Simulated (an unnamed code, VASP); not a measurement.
Two plane-wave programs on Ga5N

Contents of INCAR:

```
SYSTEM = Ga5N
ALGO = Normal
EDIFF = 1E-6
ENCUT = 520
GGA = PE
ISIF = 2
ISMEAR = 0
ISPIN = 2
LASPH = .True.
LCHARG = .False.
LORBIT = 11
LREAL = .False.
LWAVE = .False.
MAGMOM = 0 0 0 0 0 1
NBANDS = 48
NELM = 150
PREC = Accurate
SIGMA = 0.1
```

File KPOINTS:

```
k-points
0
Gamma
  6 6 4
  0 0 0
```

Contents of POSCAR:

```
Ga5N
1.0
    5.0115021498      0.0000000000      0.0000000000
   -2.5057510749      4.3400881729      0.0000000000
    0.0000000000      0.0000000000      4.5743306687
Ga N
5 1
Direct
    0.6952903693      0.6952903693      0.0000000000
    0.3333333333      0.6666666667      0.5000000000
    0.0000000000      0.3047096307      0.0000000000
    0.3047096307      0.0000000000      0.0000000000
    0.6666666667      0.3333333333      0.5000000000
    0.0000000000      0.0000000000      0.5000000000
```

Input for the unnamed code:

```yaml
crystal:
  lattice:
    - [5.0115021498, 0.0, 0.0]
    - [-2.5057510749, 4.3400881729, 0.0]
    - [0.0, 0.0, 4.5743306687]
  atoms:
    - { symbol: Ga, position: [0.6952903693, 0.6952903693, 0.0] }
    - { symbol: Ga, position: [0.3333333333, 0.6666666667, 0.5] }
    - { symbol: Ga, position: [0.0, 0.3047096307, 0.0] }
    - { symbol: Ga, position: [0.3047096307, 0.0, 0.0] }
    - { symbol: Ga, position: [0.6666666667, 0.3333333333, 0.5] }
    - { symbol: "N", position: [0.0, 0.0, 0.5], spin: 1.0 }
basis:
  ecutwfc: 420
kpoints:
  mp_grid: { grid: [6, 6, 4] }
hamiltonian:
  xc: pbe
scf:
  occupations: { method: gaussian, width: 0.1 }
  lower_state_search: "off"
output:
  forces: true
  stress: true
  eigenvalues: true
  populations: true
magnetization:
  spin_polarized: true
```

Change from the starting cell: species swapped into the MgPd5 type (P-62m, No. 189).

Alike in both runs: task single point; functional PBE; k mesh 6 × 6 × 4; occupations gaussian, width 0.1 eV; collinear spin.

|  | VASP | unnamed code |
| --- | --- | --- |
| version | VASP 6.6.1 | unnamed code |
| potentials or method | VASP PAW PBE potentials, release 64 (Ga_d, N) | scalar-relativistic, plane waves, PAW |
| plane-wave cutoff (eV) | 520 | 420 |
| valence electrons in the cell | 70 | 70 |

The unnamed code gave:

* gap on the k mesh at the Fermi level (eV): none
* pressure (GPa): -0.1
* rms of the force components (eV/Å): 0.001
* net moment per atom (μB): 0.00

Problem. What did VASP give for the same quantities?

Solution. gap on the k mesh at the Fermi level (eV): none; pressure (GPa): 0.0; rms of the force components (eV/Å): 0.003; net moment per atom (μB): 0.00.

Atom by atom the forces differ by 0.003 eV/Å (rms over components). A gap of «none» marks a metal or a gap that the smearing closes. The unnamed code's warnings: seeded moment not kept.

Cost of the runs:

- unnamed code: 75 s of wall time on 1 thread of an Intel Xeon at 2.5 GHz (Skylake/Cascade Lake), started by `dft run input.yaml --threads 1 --pin off --max-ram 2560MiB --backend cpu --events-out ev --progress --plain --runs-dir out`.

Each time is that of a single run on a host shared with other jobs, which can slow it. A run may also have computed things that aren't shown. The unnamed code was a development build. These times show the scale of the cost.
